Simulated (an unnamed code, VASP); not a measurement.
**SnO2 in VASP and in the unnamed code**

```
Sn O
1.0
     1.61709    0.93363    4.99262
    -1.61709    0.93363    4.99262
     0.00000   -1.86726    4.99262
Sn O
1 2
Direct
  0.50000 0.50000 0.50000
  0.23717 0.23717 0.23717
  0.76283 0.76283 0.76283
```

Change from the starting cell: strain +0.000 along x and y, +0.040 along z, atoms carried along.

Alike in both runs: task single point; functional r2SCAN; k mesh 12 × 12 × 12; occupations gaussian, width 0.05 eV; no spin polarisation.

|  | VASP | unnamed code |
| --- | --- | --- |
| version | VASP 6.6.1 | unnamed code |
| potentials or method | VASP PAW PBE potentials, release 64 (Sn_d, O) | scalar-relativistic, plane waves, PAW |
| plane-wave cutoff (eV) | 520 | 500 |
| valence electrons in the cell | 26 | 26 |

|  | VASP | unnamed code | unnamed code less VASP |
| --- | --- | --- | --- |
| gap on the k mesh at the Fermi level (eV) | 2.43 | 2.44 | +0.010 |
| least direct gap on the mesh (eV) | 2.54 | 2.55 | +0.007 |
| pressure (GPa) | -9.2 | -10.0 | -0.84 |
| traceless stress, the component that is largest in VASP (GPa) | -0.51 | -0.04 | +0.476 |
| rms of the force components (eV/Å) | 0.514 | 0.550 | +0.0360 |

VASP's potentials were made for PBE, not for r2SCAN. Atom by atom the forces differ by 0.036 eV/Å (rms over components).

How long it took:

- unnamed code: 13 s of wall time on 1 thread of an Intel Xeon at 2.7 GHz, started by `dft run input.yaml --threads 1 --pin off --max-ram 2560MiB --backend cpu --events-out ev --progress --plain --runs-dir out`.

Each time is that of a single run on a shared host, so it is rough. A run may also have computed things that aren't shown. The unnamed code was a development build. These times show the scale of the cost.
